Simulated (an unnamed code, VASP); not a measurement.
## Rh in VASP and in the unnamed code

```xyz
3
Lattice="3.6900 0.0000 0.0000 0.0000 3.6900 0.0000 0.0000 0.0000 3.6900" Properties=species:S:1:pos:R:3 pbc="T T T"
Rh    1.8450    0.0000    0.0000
Rh    0.0000    1.8450    0.0000
Rh    0.0000    0.0000    1.8450
```

Alike in both runs: task single point; functional PBE; k mesh 6 × 6 × 6; occupations gaussian, width 0.1 eV; collinear spin.

|  | VASP | unnamed code |
| --- | --- | --- |
| version | VASP 6.6.1 | unnamed code |
| potentials or method | VASP PAW PBE potentials, release 64 (Rh_pv) | scalar-relativistic, plane waves, PAW |
| plane-wave cutoff (eV) | 520 | 420 |
| valence electrons in the cell | 45 | 51 |

```tsv
	VASP	unnamed code	unnamed code less VASP
gap on the k mesh at the Fermi level (eV)	none	none	-
pressure (GPa)	0.2	0.1	-0.03
net moment per atom (μB)	0.34	0.34	-0.005
size of the moment on the site where the two differ most (μB)	0.34	0.33	-0.015
```

Site moments also hang on the region over which each program counts them. A gap of «none» marks a metal or a gap that the smearing closes. With one functional, cell and mesh, what is left measures potentials, basis and numerics. VASP's potentials hold 45 valence electrons a cell and the unnamed code's 51, so a difference there can come from the potentials and not from the codes.

Run times:

- unnamed code: 5.1 s of wall time on 1 thread of an Intel Xeon at 2.7 GHz, started by `dft run input.yaml --threads 1 --pin off --max-ram 2560MiB --backend cpu --events-out ev --progress --plain --runs-dir out`.

Each run was timed once on a shared host, so it is rough. A time includes anything else that the run computed. The unnamed code was a development build. These times show the scale of the cost.
